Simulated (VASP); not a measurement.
A run of VASP 6.6.1:

File INCAR:

```
SYSTEM = SnO2
PREC = Accurate
ENCUT = 520
EDIFF = 1E-6
ISMEAR = 0
SIGMA = 0.05
LREAL = .False.
LASPH = .True.
NELM = 80
ALGO = Normal
ISIF = 2
LWAVE = .False.
LCHARG = .True.
GGA = PE
IVDW = 12
LELF = .True.
LVHAR = .True.
NBANDS = 64
```

Contents of KPOINTS:

```
Automatic mesh
0
Gamma
  6 6 6
  0 0 0
```

POSCAR

```
SnO2
1.0
    3.2373377712      1.8690778337      4.2908446647
   -3.2373377712      1.8690778337      4.2908446647
    0.0000000000     -3.7381556673      4.2908446647
Sn O
4 8
Direct
    0.8671831365      0.8635768186      0.8635768187
    0.3671900019      0.3635927356      0.8635854674
    0.3671900019      0.8635854672      0.3635927357
    0.8671877235      0.3635925679      0.3635925680
    0.0999958871      0.6317800918      0.6317801022
    0.5999552109      0.1317901177      0.6317657840
    0.5999552109      0.6317657736      0.1317901281
    0.6118177865      0.6066971317      0.6066971201
    0.0999876203      0.1317865139      0.1317865242
    0.1117855063      0.1066994004      0.6067107134
    0.1117855063      0.6067107249      0.1066993888
    0.6117679423      0.1066908916      0.1066908799
```

Potentials or basis: VASP PAW PBE potentials, release 64 (Sn_d, O).

The run is started by

```bash
$ cat potpaw_PBE.64/Sn_d/POTCAR potpaw_PBE.64/O/POTCAR > POTCAR
$ mpirun -np 1 vasp_std > vasp.out
```

Hardware: 1 thread of Intel(R) Xeon(R) 6975P-C (Granite Rapids), with other jobs on the host.

**Question.** Estimate the wall time of this run.

**Answer.** It took 6.8 min on 1 thread of Intel(R) Xeon(R) 6975P-C (Granite Rapids), with other jobs on the host, peak memory 0.57 GiB. Counts: scf iterations 15, k points 68.
